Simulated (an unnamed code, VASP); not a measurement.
Bi2Te3: VASP beside the unnamed code

```xyz
5
Lattice="2.1935 1.2664 10.0972 -2.1935 1.2664 10.0972 0.0000 -2.5329 10.0972" Properties=species:S:1:pos:R:3 pbc="T T T"
Bi    0.0000    0.0000   12.1208
Bi    0.0000    0.0000   18.1708
Te    0.0000    0.0000    0.0000
Te    0.0000    0.0000    6.3420
Te    0.0000    0.0000   23.9496
```

Alike in both runs: functional PBE; dispersion D3(BJ); k mesh 9 × 9 × 9; occupations gaussian, width 0.05 eV; no spin polarisation.

The unnamed code relaxed the structure, and its values are those at the end. VASP's run is a single point on that final structure, the one shown.

```csv
,VASP,unnamed code
version,VASP 6.6.1,unnamed code
potentials or method,"VASP PAW PBE potentials, release 64 (Bi_d, Te)","scalar-relativistic, plane waves, PAW"
plane-wave cutoff (eV),520,420
valence electrons in the cell,48,78
```

```tsv
	VASP	unnamed code	unnamed code less VASP
gap on the k mesh at the Fermi level (eV)	0.25	0.26	+0.011
least direct gap on the mesh (eV)	0.25	0.26	+0.011
pressure (GPa)	0.0	0.0	+0.02
rms of the force components (eV/Å)	0.006	0.000	-0.0055
```

VASP's potentials hold 48 valence electrons a cell and the unnamed code's 78, so a difference there can come from the potentials and not from the codes.

Neither program's run includes spin-orbit coupling.

Time and hardware:

- unnamed code: 26 s of wall time on 8 threads of an Intel Xeon Platinum 8488C (Sapphire Rapids), started by `dft run input.yaml --threads 8 --pin off --max-ram 24576MiB --backend cpu --events-out ev --progress --plain --runs-dir out`.

Each time is that of a single run on a shared host, so it is rough. The unnamed code's time covers its whole relaxation, of 6 steps. The unnamed code was a development build.
